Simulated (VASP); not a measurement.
Input of a VASP 6.6.1 run:

The input INCAR:

```
SYSTEM = Be2ZnO3
ALGO = Normal
EDIFF = 1E-7
EDIFFG = -0.08
ENCUT = 600
GGA = PE
GGA_COMPAT = .False.
IBRION = 2
ISIF = 3
ISMEAR = 0
LASPH = .True.
LCHARG = .False.
LREAL = .False.
LWAVE = .False.
NELM = 120
NELMIN = 4
NSW = 36
PREC = Accurate
SIGMA = 0.15
```

File KPOINTS:

```
k-points
0
Gamma
  5 5 2
  0 0 0
```

The input POSCAR:

```
Be2ZnO3
1.0
    2.9300000000      0.0000000000      0.0000000000
   -1.4650000000      2.5374544300      0.0000000000
    0.0000000000      0.0000000000      7.1800000000
Be Zn O
2 1 3
Direct
    0.3333333300      0.6666666700      0.3600000000
    0.6666666700      0.3333333300      0.6700000000
    0.0000000000      0.0000000000      0.0000000000
    0.3333333300      0.6666666700      0.5900000000
    0.6666666700      0.3333333300      0.9000000000
    0.0000000000      0.0000000000      0.2700000000
```

Potentials or basis: VASP PAW PBE potentials, release 64 (Be, Zn, O).

Launch:

```sh
$ cat potpaw_PBE.64/Be/POTCAR potpaw_PBE.64/Zn/POTCAR potpaw_PBE.64/O/POTCAR > POTCAR
$ mpirun -np 1 vasp_std > vasp.out
```

**Question.** What does it give for the band gap on the k mesh?

**Answer.** 2.39 eV.

**Question.** What does it give for the space group after relaxing (to 0.1 Å)?

**Answer.** P3m1 (No. 156).

Step by step:
```csv
step,energy change (eV),largest force (eV/Å),pressure (GPa),volume (Å³)
1,0.0000,3.0460,1.41,53.38
2,-0.2503,1.8736,-4.54,53.99
3,-0.3130,1.0882,-3.31,53.80
4,-0.4323,0.4038,-1.42,52.57
5,-0.4459,0.3420,-0.33,52.02
6,-0.4527,0.1265,0.21,51.87
7,-0.4527,0.1278,0.21,51.86
8,-0.4540,0.0761,-0.18,51.91
```

Caveat: the k points lie up to 0.51 Å⁻¹ apart in the final cell; the relaxation stopped at a loose force limit of 0.08 eV/Å, so its end isn't a converged minimum.

Run time: the PBE cell relaxation behind this (6 atoms in its input) needed 2 min on one MPI rank of Intel Xeon (Emerald Rapids). The host was shared with other jobs.
